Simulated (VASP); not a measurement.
Here is a VASP 6.6.1 calculation.

INCAR

```
PREC = Accurate ; ENCUT = 500
EDIFF = 1E-6 ; ISMEAR = 0
SIGMA = 0.01 ; LREAL = F
LASPH = T ; NELM = 120
ALGO = Normal ; ISIF = 2
LWAVE = F ; LCHARG = F
GGA = PE ; NBANDS = 20
GGA_COMPAT = F
```

The input KPOINTS:

```
regular mesh
0
Gamma
  5 5 3
```

File POSCAR:

```
SnS2
1.0
    3.6390020528      0.0000000000      0.0000000000
   -1.8195010264      3.1514682222      0.0000000000
    0.0000000000      0.0000000000      5.8680000000
Sn S
1 2
Direct
    0.0000000000      0.0000000000      0.0000000000
    0.3333333333      0.6666666667      0.2531257003
    0.6666666667      0.3333333333      0.7468742997
```

Potentials or basis: VASP PAW PBE potentials, release 64 (Sn_d, S).

The run is started by

```console
$ cat potpaw_PBE.64/Sn_d/POTCAR potpaw_PBE.64/S/POTCAR > POTCAR
$ mpirun -np 1 vasp_std > vasp.out
```

(1) Predict the pressure.

(2) What does it give for the band gap on the k mesh?

## Answers

(1) 3.4 GPa.

(2) 1.44 eV (least direct gap 1.95 eV).

Caveat: the cell stands under pressure; spin-orbit coupling is left out, which moves the levels of the heavy elements; this functional lacks dispersion, which binds layers or chains, so the pressure and a relaxed spacing across them are unreliable.

Time and hardware: the PBE single point behind this (3 atoms in its input) took 17 s of wall time on one MPI rank of AMD EPYC 7R13 (Zen 3). The host was shared with other jobs, which can slow a run.
